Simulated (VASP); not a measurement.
# W in VASP: further runs, part 2 of 2

VASP 6.6.1.

## (3) Electric field gradients, PBE (xy shear strain of +1.5 %)

INCAR

```
SYSTEM = W
PREC = Accurate
ENCUT = 400
EDIFF = 1E-8
ISMEAR = -1
SIGMA = 0.08
LREAL = .FALSE.
LASPH = .TRUE.
NELM = 120
ALGO = Normal
ISIF = 2
LWAVE = .FALSE.
LCHARG = .FALSE.
GGA = PE
LEFG = .TRUE.
NBANDS = 13
GGA_COMPAT = .FALSE.
```

KPOINTS

```
regular mesh
0
G
  14 14 14
  0 0 0
```

POSCAR

```
W
1.0
   -1.5804098261      1.5804098261      1.5923524697
    1.5804098261     -1.5804098261      1.5923524697
    1.6042951132      1.6042951132     -1.5923524697
W
1
Direct
    0.0000000000      0.0000000000      0.0000000000
```

Potentials or basis: VASP PAW PBE potentials, release 64 (W_sv).

The run is started by

```console
$ cat potpaw_PBE.64/W_sv/POTCAR > POTCAR
$ mpirun -np 1 vasp_std > vasp.out
```

OUTCAR:

```text
SYSTEM = W
   PREC = Accurate
   ENCUT = 400
   EDIFF = 1E-8
   ISMEAR = -1
   LREAL = .FALSE.
   LASPH = .TRUE.
   NELM = 120
   ISIF = 2
   GGA = PE

 ion  position               nearest neighbor table
   1  0.000  0.000  0.000-

  LATTYP: Found a face centered orthorhombic cell.
 ALAT       =     3.1847049394
 B/A-ratio  =     1.4036069606
 C/A-ratio  =     1.4248201641

  Lattice vectors:

 A1 = (   3.1847049393,   0.0238852871,   0.0000000000)
 A2 = (   1.6042951132,   1.6042951132,   1.5923524697)
 A3 = (   1.5804098261,  -1.5804098261,   1.5923524697)

Analysis of symmetry for initial positions (statically):
=====================================================================
 Subroutine PRICEL returns:
 Original cell was already a primitive cell.

 Routine SETGRP: Setting up the symmetry group for a
 face centered orthorhombic supercell.

 Subroutine GETGRP returns: Found  8 space group operations
 (whereof  8 operations were pure point group operations)
 out of a pool of  8 trial point group operations.

The static configuration has the point symmetry D_2h.

Analysis of symmetry for dynamics (positions and initial velocities):
=====================================================================
 Subroutine PRICEL returns:
 Original cell was already a primitive cell.

 Routine SETGRP: Setting up the symmetry group for a
 face centered orthorhombic supercell.

 Subroutine GETGRP returns: Found  8 space group operations
 (whereof  8 operations were pure point group operations)
 out of a pool of  8 trial point group operations.

The dynamic configuration has the point symmetry D_2h.

 Subroutine INISYM returns: Found  8 space group operations
 (whereof  8 operations are pure point group operations),
 and found     1 'primitive' translations

----------------------------------------------------------------------------------------

                                     Primitive cell

  volume of cell :      16.1493

  direct lattice vectors                    reciprocal lattice vectors
    -1.580409826  1.580409826  1.592352470    -0.002355139  0.314018495  0.314000832
     1.580409826 -1.580409826  1.592352470     0.314018495 -0.002355139  0.314000832
     1.604295113  1.604295113 -1.592352470     0.311663357  0.311663357  0.000000000

  length of vectors
     2.744262528  2.744262528  2.771842710     0.444082970  0.444082970  0.440758546

  position of ions in fractional coordinates (direct lattice)
     0.000000000  0.000000000  0.000000000

  ion indices of the primitive-cell ions
   primitive index   ion index
                 1           1

----------------------------------------------------------------------------------------

 KPOINTS: regular mesh

Automatic generation of k-mesh.
 Grid dimensions read from file:
 generate k-points for:   14   14   14

 Generating k-lattice:

[... 73 lines left out ...]
   NUPDOWN=      -1.0000    fix difference up-down
   EMIN   =  10.00;   EMAX   =-10.00  energy-range for DOS
   EFERMI =   0.00;   METHOD = LEGACY
   ISMEAR =    -1;   SIGMA  =   0.08  broadening in eV -4-tet -1-fermi 0-gaus
   EFERMI_NEDOS =   21; number of points for ismear=-14 and -15
   IALGO  =     38    algorithm
   IMIX   =      4    mixing-type and parameters
     AMIX     =   0.40;   BMIX     =  1.00
     AMIX_MAG =   1.60;   BMIX_MAG =  1.00
  volume/ion in A,a.u.               =      16.15       108.98
  Fermi-wavevector in a.u.,A,eV,Ry     =   1.560989  2.949841 33.153126  2.436686
  Thomas-Fermi vector in A             =   2.664120
   LORBIT       =      0    0 simple, 1 ext, 2 COOP (PROOUT), +10 PAW based schemes
   GGA     = PE    functional components
   LHFCALC =     F    Hartree Fock is set to
   AEXX    =    0.0000 exact exchange contribution
   IVDW    =     0    specifies the selected vdW correction
   LEPSILON=     F    determine dielectric tensor
   LRPA    =     F    only Hartree local field effects (RPA)
 non-spin polarized calculation
  energy-cutoff  :      400.00
  volume of cell :       16.15
 maximum number of plane-waves:       321
 NGX is ok and might be reduce to    18
   NGX =  9   NGY =  9   NGZ =  9

 number of electron      13.9999994 magnetization

 Free energy of the ion-electron system (eV)
  ---------------------------------------------------
  ext. energy  EPLUGINS =         0.00000000
  ---------------------------------------------------
  free energy    TOTEN  =       -12.95252872 eV

  energy without entropy =      -12.93978145  energy(sigma->0) =      -12.94615509

 E-fermi :  11.2440     XC(G=0): -13.5370

 val. band max:       11.2406412316   @ k =  -0.4286   0.5000   0.2857
 cond. band min:      11.2719476602   @ k =   0.5000   0.5000   0.2857
 fundamental gap:      0.0313064286
 Fermi energy:        11.2440322357

 k-point     1 :       0.0000    0.0000    0.0000
  band No.  band energies     occupation
      1     -63.0404      2.00000
      2     -26.6480      2.00000
      3     -26.6266      2.00000
      4     -26.6069      2.00000
      5       1.6423      2.00000
      6       9.8412      2.00000
      7       9.9668      2.00000
      8      10.1066      2.00000
      9      13.3917      0.00000
     10      13.3998      0.00000
     11      25.5168      0.00000
     12      25.6531      0.00000
     13      25.7882      0.00000
[... 354 lines left out ...]
  band No.  band energies     occupation
      1     -62.9328      2.00000
      2     -27.5900      2.00000
      3     -27.0021      2.00000
      4     -26.7201      2.00000
      5       5.6085      2.00000
      6       8.1328      2.00000
      7       9.2300      2.00000
      8      12.7841      0.00000
      9      14.2047      0.00000
     10      16.0588      0.00000
     11      23.5069      0.00000
     12      25.4557      0.00000
     13      28.7153      0.00000

 [... further k-points ...]

------------------------ aborting loop because EDIFF is reached ----------------------------------------

  FORCE on cell =-STRESS in cart. coord.  units (eV):
  Direction    XX          YY          ZZ          XY          YZ          ZX
  --------------------------------------------------------------------------------------
  -------------------------------------------------------------------------------------
  Total        0.0442555      0.0442555      0.0537591     -0.2192305      0.0000000      0.0000000
  in kB        4.3906056      4.3906056      5.3334689    -21.7499508      0.0000000      0.0000000
  external PRESSURE =       4.7048934 kB  Pullay stress =       0.0000000 kB

 VOLUME and BASIS-vectors are now :
 -----------------------------------------------------------------------------
  energy-cutoff  :      400.00
  volume of cell :       16.15
      direct lattice vectors                 reciprocal lattice vectors
    -1.580409826  1.580409826  1.592352470    -0.002355139  0.314018495  0.314000832
     1.580409826 -1.580409826  1.592352470     0.314018495 -0.002355139  0.314000832
     1.604295113  1.604295113 -1.592352470     0.311663357  0.311663357  0.000000000

 POSITION                                       TOTAL-FORCE (eV/Angst)
 -----------------------------------------------------------------------------------
      0.00000      0.00000      0.00000         0.000000      0.000000      0.000000
 -----------------------------------------------------------------------------------
    total drift:                                0.000000      0.000000      0.000000

  FREE ENERGIE OF THE ION-ELECTRON SYSTEM (eV)
  ---------------------------------------------------
  free  energy   TOTEN  =       -12.9525287239 eV

  energy  without entropy=      -12.9397814522  energy(sigma->0) =      -12.94615509

 Electric field gradients (V/A^2)
---------------------------------------------------------------------
 ion       V_xx      V_yy      V_zz      V_xy      V_xz      V_yz
---------------------------------------------------------------------
   1       0.632     0.632    -1.264    -2.680     0.000     0.000
---------------------------------------------------------------------

 Electric field gradients after diagonalization (V/A^2)
 (convention: |V_zz| > |V_xx| > |V_yy|)
----------------------------------------------------------------------
 ion       V_xx      V_yy      V_zz     asymmetry (V_yy - V_xx)/ V_zz
----------------------------------------------------------------------
   1      -2.048    -1.264     3.312       0.237
----------------------------------------------------------------------

           NMR quadrupolar parameters

 Cq : quadrupolar parameter    Cq=e*Q*V_zz/h
 eta: asymmetry parameters     (V_yy - V_xx)/ V_zz
 Q  : nuclear electric quadrupole moment in mb (millibarn)
----------------------------------------------------------------------
 ion       Cq(MHz)       eta       Q (mb)
----------------------------------------------------------------------
   1       0.008       0.237       1.000
----------------------------------------------------------------------
```

OSZICAR:

```text
N       E                     dE             d eps       ncg     rms          rms(c)
DAV:   1     0.720631640877E+02    0.72063E+02   -0.64103E+03 11257   0.103E+03
DAV:   2    -0.122203467288E+02   -0.84284E+02   -0.80903E+02 12538   0.278E+02
DAV:   3    -0.135823740238E+02   -0.13620E+01   -0.13587E+01 12093   0.355E+01
DAV:   4    -0.135875474689E+02   -0.51734E-02   -0.51734E-02 12418   0.241E+00
DAV:   5    -0.135875896329E+02   -0.42164E-04   -0.42163E-04 12268   0.203E-01    0.202E+01
DAV:   6    -0.130874070540E+02    0.50018E+00   -0.42400E-01 11498   0.867E+00    0.797E+00
DAV:   7    -0.129566733992E+02    0.13073E+00   -0.22184E-01 12318   0.596E+00    0.690E-01
DAV:   8    -0.129525567500E+02    0.41166E-02   -0.42160E-03 11393   0.831E-01    0.798E-02
DAV:   9    -0.129525338280E+02    0.22922E-04   -0.96997E-05 12693   0.117E-01    0.446E-02
DAV:  10    -0.129525282588E+02    0.55693E-05   -0.12727E-05 11908   0.491E-02    0.606E-03
DAV:  11    -0.129525288908E+02   -0.63206E-06   -0.25055E-07 11893   0.565E-03    0.561E-04
DAV:  12    -0.129525287406E+02    0.15019E-06   -0.42899E-09  8699   0.807E-04    0.986E-05
DAV:  13    -0.129525287265E+02    0.14179E-07   -0.46766E-10  6249   0.272E-04    0.795E-05
DAV:  14    -0.129525287239E+02    0.25657E-08   -0.63732E-11  5764   0.102E-04
   1 F= -.12952529E+02 E0= -.12946155E+02  d E =-.127473E-01
```

stdout:

```text
POSCAR found type information on POSCAR W
 POSCAR found :  1 types and       1 ions
 scaLAPACK will be used
 LDA part: xc-table for (Slater+PW92), standard interpolation
 POSCAR, INCAR and KPOINTS ok, starting setup
 FFT: planning ... GRIDC
 FFT: planning ... GRID_SOFT
 FFT: planning ... GRID
 WAVECAR not read
 entering main loop
ion   1
```

Wall time 50 s (1 thread of Intel Xeon 8481C, shared host); peak memory 0.17 GiB.

What came out:

```
Free energy                             : -12.9525 eV
Pressure                                : 0.5 GPa
Band gap on the k mesh                  : zero (bands 7 and 8 overlap by 5.96 eV)
Largest electric field gradient by atom : W +3.3 V/Å²
```

Stress tensor (GPa, compression positive):
```
 0.44 -2.17  0.00
-2.17  0.44  0.00
 0.00  0.00  0.53
```

Levels at points of the mesh, in eV from the Fermi level:
```csv
k point,band 5,band 6,band 7,band 8,band 9,band 10
"(0.00, 0.00, 0.00)",-9.60,-1.40,-1.28,-1.14,2.15,2.16
"(0.50, 0.00, 0.00)",-6.22,-3.55,0.55,2.03,2.98,5.91
"(0.50, 0.50, 0.00)",-6.21,-3.51,0.67,1.94,2.86,6.01
"(0.00, 0.00, 0.50)",-6.24,-3.59,0.43,2.13,3.10,5.82
"(0.50, 0.50, 0.50)",-5.76,-5.75,4.80,4.96,5.12,7.95
```

Electric field gradients, principal values (V/Å²):
```
atom   least  middle  greatest (by size)
 1 W  -1.264  -2.048               3.312
```

Caveat: the cell differs from its parent crystal (xy shear strain of +1.5 %); without QUAD_EFG the Cq values of the log hold for a quadrupole moment of 1 mb, not for the nuclei; spin-orbit coupling is left out, which moves the levels of the heavy elements.

The gap in the log of VASP goes by the Fermi energy; the results here count the filled bands.